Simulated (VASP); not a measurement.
## AlP: single point with PBE+D3(BJ)

System: AlP, a slab with vacuum.

```xyz
4
Lattice="3.9263 0.0000 0.0000 -1.9632 3.4003 0.0000 0.0000 0.0000 17.5175" Properties=species:S:1:pos:R:3 pbc="T T T"
Al    0.0000    2.2669    4.5088
Al   -0.3272    2.8336    8.6175
P     1.9632    1.1334    4.5000
P     1.6360    1.7001    8.6088
```

This cell differs from its parent crystal: layers slid over each other.

* Program: VASP 6.6.1
* Task: single point
* Functional: PBE
* Dispersion: D3(BJ)
* Potentials or basis: VASP PAW PBE potentials, release 64 (Al, P)
* Cutoff: 400 eV
* k mesh: 9 × 9 × 1
* Occupations: gaussian, width 0.05 eV
* Spin: no spin polarisation
* Dipole correction: yes
* Further INCAR settings: ALGO = Normal; EDIFF = 1e-06; NBANDS = 16; NELMDL = -8

The largest force is 0.107 eV/Å, the band gap on the k mesh is 1.68 eV (least direct gap 1.72 eV) and the dispersion energy per atom is -0.168 eV.

Forces on the atoms (eV/Å):
```
Al   0.003  0.016  0.007
Al   0.015 -0.005 -0.007
P    0.041 -0.091 -0.037
P   -0.059  0.081  0.037
```

Levels at points of the mesh, in eV from the valence-band top:
```
           k point  band 5  band 6  band 7  band 8  band 9  band 10  band 11  band 12
(0.00, 0.00, 0.00)   -1.28   -1.27   -1.23   -1.22    1.82     2.42     4.16     4.19
```

Run time: 3.1 min on 1 thread of Intel Xeon 8481C (shared host), peak memory 0.33 GiB.

Caveat: the cell differs from its parent crystal (layers slid over each other).
